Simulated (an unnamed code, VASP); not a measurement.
# ZnSe in VASP and in the unnamed code

```
Zn Se
1.0
     2.80251    2.80251    0.00000
    -2.80251    2.80251    0.00000
     0.00000    2.80251    2.83362
Zn Se
1 1
Cartesian
  0.0000 0.0000 0.0000
  1.4013 4.2038 1.4168
```

Change from the starting cell: film at in-plane strain -0.005.

Alike in both runs: task single point; functional PBEsol; k mesh 8 × 8 × 8; non-collinear spin, spin-orbit coupling.

|  | VASP | unnamed code |
| --- | --- | --- |
| version | VASP 6.6.1 | unnamed code |
| potentials or method | VASP PAW PBE potentials, release 64 (Zn, Se), cutoff 520 eV | all-electron LAPW |
| occupations | gaussian, width 0.01 eV | fixed |

VASP gave:

```
pressure (GPa)                                                : 0.6
traceless stress, the component that is largest in VASP (GPa) : -0.27
```

**Question.** Estimate the unnamed code's values.

**Answer.** Pressure (GPa): 0.3; traceless stress, the component that is largest in VASP (GPa): -0.27.

VASP's potentials were made for PBE, not for PBEsol. The unnamed code ran all-electron here, and VASP with PAW potentials.

Run times:

|  | VASP | unnamed code |
| --- | --- | --- |
| wall time | not given | 92 s |
| run on | 1 core | 1 thread |
| processor | Intel Xeon 8259CL | Intel Xeon 6975P-C (Granite Rapids) |
| launch command | `mpirun -np 1 vasp_ncl > vasp.out` | `dft run input.yaml --threads 1 --pin off --max-ram 3072MiB --backend cpu --events-out ev --progress --plain --runs-dir out` |

Each time is that of a single run on a shared host, so it is rough. A run may also have computed things that aren't shown. The unnamed code was a development build. These times show the scale of the cost.
